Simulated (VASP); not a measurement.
# C in VASP: single point with PBEsol+D4

Aim: the single point of C with PBEsol+D4.

Everything below comes from runs of VASP 6.6.1. Logs are shortened: lines on timing, memory, paths and dates and some standing lists are left out, and cuts for length are marked.

## Step 1: The cell of the first run

The cell holds a sheet with vacuum, 2 atoms: a = 2.457 Å, b = 2.457 Å, c = 23.800 Å, α = 90.00°, β = 90.00°, γ = 120.00°.

## Step 2: Single point, PBEsol+D4

Contents of INCAR:

```
SYSTEM = C
  PREC = Accurate
  ENCUT = 520
  EDIFF = 1E-6
  ISMEAR = 0
  SIGMA = 0.03
  LREAL = .False.
  LASPH = .True.
  NELM = 120
  ALGO = Normal
  ISIF = 2
  LWAVE = .False.
  LCHARG = .False.
  LDIPOL = .True.
  IDIPOL = 3
  DIPOL = 0.5 0.5 0.294
  GGA = PS
  IVDW = 13
  NBANDS = 11
  GGA_COMPAT = .False.
  NELMDL = -8
```

Contents of KPOINTS:

```
Automatic mesh
0
Gamma
  18 18 1
  0 0 0
```

Contents of POSCAR:

```
C
1.0
    2.4568680652      0.0000000000      0.0000000000
   -1.2284340326      2.1277101582      0.0000000000
    0.0000000000      0.0000000000     23.8000000000
C
2
Direct
    0.3333333333      0.6666666667      0.2941176471
    0.6666666667      0.3333333333      0.2941176471
```

Potentials or basis: VASP PAW PBE potentials, release 64 (C).

Started as:

```
$ cat potpaw_PBE.64/C/POTCAR > POTCAR
$ mpirun -np 1 vasp_std > vasp.out
```

OUTCAR:

```text
SYSTEM = C
   PREC = Accurate
   ENCUT = 520
   EDIFF = 1E-6
   ISMEAR = 0
   LREAL = .False.
   LASPH = .True.
   NELM = 120
   ISIF = 2
   GGA = PS
   IVDW = 13
   NELMDL = -8

 ion  position               nearest neighbor table
   1  0.333  0.667  0.294-   2 1.42   2 1.42   2 1.42
   2  0.667  0.333  0.294-   1 1.42   1 1.42   1 1.42

  LATTYP: Found a hexagonal cell.
 ALAT       =     2.4568680652
 C/A-ratio  =     9.6871298614

  Lattice vectors:

 A1 = (   2.4568680652,   0.0000000000,   0.0000000000)
 A2 = (  -1.2284340326,   2.1277101582,   0.0000000000)
 A3 = (   0.0000000000,   0.0000000000,  23.8000000000)

Analysis of symmetry for initial positions (statically):
=====================================================================
 Subroutine PRICEL returns:
 Original cell was already a primitive cell.

 Routine SETGRP: Setting up the symmetry group for a
 hexagonal supercell.

 Subroutine GETGRP returns: Found 24 space group operations
 (whereof 12 operations were pure point group operations)
 out of a pool of 24 trial point group operations.

The static configuration has the point symmetry C_6v.
 The point group associated with its full space group is D_6h.

Analysis of symmetry for dynamics (positions and initial velocities):
=====================================================================
 Subroutine PRICEL returns:
 Original cell was already a primitive cell.

 Routine SETGRP: Setting up the symmetry group for a
 hexagonal supercell.

 Subroutine GETGRP returns: Found 24 space group operations
 (whereof 12 operations were pure point group operations)
 out of a pool of 24 trial point group operations.

The dynamic configuration has the point symmetry C_6v.
 The point group associated with its full space group is D_6h.

 Subroutine INISYM returns: Found 24 space group operations
 (whereof 12 operations are pure point group operations),
 and found     1 'primitive' translations

----------------------------------------------------------------------------------------

                                     Primitive cell

  volume of cell :     124.4146

  direct lattice vectors                    reciprocal lattice vectors
     2.456868065  0.000000000  0.000000000     0.407022263  0.234994413  0.000000000
    -1.228434033  2.127710158  0.000000000     0.000000000  0.469988826  0.000000000
     0.000000000  0.000000000 23.800000000     0.000000000  0.000000000  0.042016807

  length of vectors
     2.456868065  2.456868065 23.800000000     0.469988826  0.469988826  0.042016807

  position of ions in fractional coordinates (direct lattice)
     0.333333333  0.666666667  0.294117647
     0.666666667  0.333333333  0.294117647

  ion indices of the primitive-cell ions
   primitive index   ion index
                 1           1
                 2           2

----------------------------------------------------------------------------------------

 KPOINTS: Automatic mesh

Automatic generation of k-mesh.
 Grid dimensions read from file:
 generate k-points for:   18   18    1

 Generating k-lattice:

  Cartesian coordinates                     Fractional coordinates (reciprocal lattice)
     0.022612348  0.013055245  0.000000000     0.055555556  0.000000000  0.000000000
     0.000000000  0.026110490  0.000000000     0.000000000  0.055555556  0.000000000
     0.000000000  0.000000000  0.042016807     0.000000000  0.000000000  1.000000000

  Length of vectors
     0.026110490  0.026110490  0.042016807

  Shift w.r.t. Gamma in fractional coordinates (k-lattice)
     0.000000000  0.000000000  0.000000000

 Subroutine IBZKPT returns following result:
 ===========================================

 Found     37 irreducible k-points:

 Following reciprocal coordinates:
            Coordinates               Weight
  0.000000  0.000000  0.000000      1.000000
  0.055556  0.000000  0.000000      6.000000
  0.111111  0.000000  0.000000      6.000000
  0.166667  0.000000  0.000000      6.000000
  0.222222  0.000000  0.000000      6.000000
  0.277778  0.000000  0.000000      6.000000
[... 16 lines left out ...]
  0.333333  0.111111  0.000000     12.000000
  0.388889  0.111111  0.000000     12.000000
 [... further k-points ...]
   k-points           NKPTS =     37   k-points in BZ     NKDIM =     37   number of bands    NBANDS=     11
   number of dos      NEDOS =    301   number of ions     NIONS =      2
   total plane-waves  NPLWV =  58320
   dimension x,y,z NGX =    18 NGY =   18 NGZ =  180
   dimension x,y,z NGXF=    36 NGYF=   36 NGZF=  360
   ions per type =               2
   NGX,Y,Z   is equivalent  to a cutoff of  12.18, 12.18, 12.57 a.u.
   NGXF,Y,Z  is equivalent  to a cutoff of  24.36, 24.36, 25.15 a.u.
 SYSTEM =  C
   PREC   = accura    normal or accurate (medium, high low for compatibility)
   ISTART =      0    job   : 0-new  1-cont  2-samecut
   ICHARG =      2    charge: 1-file 2-atom 10-const
   ISPIN  =      1    spin polarized calculation?
   LNONCOLLINEAR =      F non collinear calculations
   LSORBIT =      F    spin-orbit coupling
   LASPH  =      T    aspherical Exc in radial PAW
   ENCUT  =  520.0 eV  38.22 Ry    6.18 a.u.   4.57  4.57 44.25*2*pi/ulx,y,z
   NELM   =    120;   NELMIN=  2; NELMDL= -8     # of ELM steps
   EDIFF  = 0.1E-05   stopping-criterion for ELM
   LREAL  =      F    real-space projection
   EDIFFG = 0.1E-04   stopping-criterion for IOM
   NSW    =      0    number of steps for IOM
   IBRION =     -1    ionic relax: 0-MD 1-quasi-New 2-CG
   NFREE  =      0    steps in history (QN), initial steepest desc. (CG)
   ISIF   =      2    stress and relaxation
   ISYM   =      2    0-nonsym 1-usesym 2-fastsym
   POTIM  = 0.5000    time-step for ionic-motion
   TEBEG  =    0.0;   TEEND  =   0.0 temperature during run
   PSTRESS=    0.0 pullay stress
   NELECT =       8.0000    total number of electrons
   NUPDOWN=      -1.0000    fix difference up-down
   EMIN   =  10.00;   EMAX   =-10.00  energy-range for DOS
   EFERMI =   0.00;   METHOD = LEGACY
   ISMEAR =     0;   SIGMA  =   0.03  broadening in eV -4-tet -1-fermi 0-gaus
   EFERMI_NEDOS =   21; number of points for ismear=-14 and -15
   IALGO  =     38    algorithm
   IMIX   =      4    mixing-type and parameters
     AMIX     =   0.40;   BMIX     =  1.00
     AMIX_MAG =   1.60;   BMIX_MAG =  1.00
  volume/ion in A,a.u.               =      62.21       419.80
  Fermi-wavevector in a.u.,A,eV,Ry     =   0.655865  1.239405  5.852666  0.430159
  Thomas-Fermi vector in A             =   1.726876
   LORBIT       =      0    0 simple, 1 ext, 2 COOP (PROOUT), +10 PAW based schemes
   GGA     = PS    functional components
   LHFCALC =     F    Hartree Fock is set to
   AEXX    =    0.0000 exact exchange contribution
   IVDW    =    13    specifies the selected vdW correction
   LEPSILON=     F    determine dielectric tensor
   LRPA    =     F    only Hartree local field effects (RPA)
 non-spin polarized calculation
 Gauss-broadening in eV      SIGMA  =   0.03
  energy-cutoff  :      520.00
  volume of cell :      124.41
 maximum number of plane-waves:      3401
   NGX =  9   NGY =  9   NGZ = 89

 dipolmoment           0.000000      0.000000     -0.000000 electrons x Angstroem

 number of electron       7.9999997 magnetization

 dipolmoment           0.000000      0.000000      0.000002 electrons x Angstroem

 Free energy of the ion-electron system (eV)
  ---------------------------------------------------
  ext. energy  EPLUGINS =         0.00000000
  ---------------------------------------------------
  free energy    TOTEN  =       -19.28181873 eV

  energy without entropy =      -19.28160977  energy(sigma->0) =      -19.28171425

 E-fermi :  -3.0271     XC(G=0):  -1.8297

 val. band max:       -3.0271372110   @ k =   0.3333   0.3333   0.0000
 cond. band min:      -3.0271372058   @ k =   0.3333   0.3333   0.0000
 fundamental gap:      0.0000000052
 Fermi energy:        -3.0271372082

 k-point     1 :       0.0000    0.0000    0.0000
  band No.  band energies     occupation
      1     -22.6006      2.00000
      2     -10.7510      2.00000
      3      -6.0290      2.00000
      4      -6.0290      2.00000
      5       0.3424      0.00000
      6       1.1180      0.00000
      7       1.3455      0.00000
      8       1.9500      0.00000
      9       2.2839      0.00000
     10       3.4053      0.00000
     11       3.8363      0.00000

 k-point     2 :       0.0556    0.0000    0.0000
  band No.  band energies     occupation
      1     -22.5271      2.00000
      2     -10.6629      2.00000
      3      -6.3278      2.00000
      4      -6.1886      2.00000
      5       0.4419      0.00000
      6       1.2193      0.00000
      7       1.4479      0.00000
      8       2.0517      0.00000
      9       2.3855      0.00000
     10       3.5063      0.00000
     11       3.9366      0.00000

 k-point     3 :       0.1111    0.0000    0.0000
  band No.  band energies     occupation
      1     -22.3071      2.00000
      2     -10.3993      2.00000
      3      -7.1490      2.00000
      4      -6.6121      2.00000
      5       0.7404      0.00000
      6       1.5229      0.00000
      7       1.7550      0.00000
      8       2.3567      0.00000
      9       2.6901      0.00000
     10       3.8092      0.00000
     11       4.2373      0.00000
[... 267 lines left out ...]
 k-point    23 :       0.3333    0.1111    0.0000
  band No.  band energies     occupation
      1     -18.8763      2.00000
      2     -13.9541      2.00000
      3     -10.0651      2.00000
      4      -6.5032      2.00000
      5       0.3142      0.00000
      6       5.4596      0.00000
      7       5.8498      0.00000
      8       6.3280      0.00000
      9       6.6697      0.00000
     10       7.2074      0.00000
     11       7.5692      0.00000

 k-point    24 :       0.3889    0.1111    0.0000
  band No.  band energies     occupation
      1     -17.8697      2.00000
      2     -15.2619      2.00000
      3     -10.2910      2.00000
      4      -5.5906      2.00000
      5      -0.8928      0.00000
      6       5.7004      0.00000
      7       6.9598      0.00000
      8       7.7641      0.00000
      9       8.2035      0.00000
     10       8.6877      0.00000
     11       9.0828      0.00000

 [... further k-points ...]

------------------------ aborting loop because EDIFF is reached ----------------------------------------

 vacuum level on the upper side and lower side of the slab       (xc-potential included)        -0.010        -0.010

  DFT-D4 for vdW energy calculation

  Edisp (eV):   -0.09775

  FORCE on cell =-STRESS in cart. coord.  units (eV):
  Direction    XX          YY          ZZ          XY          YZ          ZX
  --------------------------------------------------------------------------------------
  -------------------------------------------------------------------------------------
  Total       0.12327     0.12327    -0.01069    -0.00000     0.00000     0.00000
  in kB       1.58738     1.58738    -0.13760    -0.00000     0.00000     0.00000
  external pressure =        1.01 kB  Pullay stress =        0.00 kB

 VOLUME and BASIS-vectors are now :
 -----------------------------------------------------------------------------
  energy-cutoff  :      520.00
  volume of cell :      124.41
      direct lattice vectors                 reciprocal lattice vectors
     2.456868065  0.000000000  0.000000000     0.407022263  0.234994413  0.000000000
    -1.228434033  2.127710158  0.000000000     0.000000000  0.469988826  0.000000000
     0.000000000  0.000000000 23.800000000     0.000000000  0.000000000  0.042016807

 POSITION                                       TOTAL-FORCE (eV/Angst)
 -----------------------------------------------------------------------------------
     -0.00000      1.41847      7.00000         0.000000     -0.000000      0.000000
      1.22843      0.70924      7.00000         0.000000      0.000000     -0.000000
 -----------------------------------------------------------------------------------
    total drift:                                0.000000      0.000000      0.000019

  FREE ENERGIE OF THE ION-ELECTRON SYSTEM (eV)
  ---------------------------------------------------
  free  energy   TOTEN  =       -19.3795653909 eV

  energy  without entropy=      -19.3793564318  energy(sigma->0) =      -19.37946091

 vacuum level on the upper side and lower side of the slab         1.262         1.262
```

Run time: 67 s. Hardware: 1 thread of Intel Xeon 8481C, shared host; peak memory 0.23 GiB.

What came out:

```
Free energy                : -19.3796 eV
Band gap on the k mesh     : zero (filled and empty bands touch)
Dispersion energy per atom : -0.049 eV
```

Levels at points of the mesh, in eV from the Fermi level:
| k point | band 1 | band 2 | band 3 | band 4 | band 5 | band 6 | band 7 | band 8 | band 9 |
| --- | --- | --- | --- | --- | --- | --- | --- | --- | --- |
| (0.00, 0.00, 0.00) | -19.57 | -7.72 | -3.00 | -3.00 | 3.37 | 4.15 | 4.37 | 4.98 | 5.31 |
| (0.50, 0.00, 0.00) | -14.25 | -13.31 | -6.43 | -2.39 | 1.66 | 7.45 | 11.26 | 11.40 | 12.12 |

Caveat: the PAW data sets were made with another functional, which shifts forces and pressure a little.
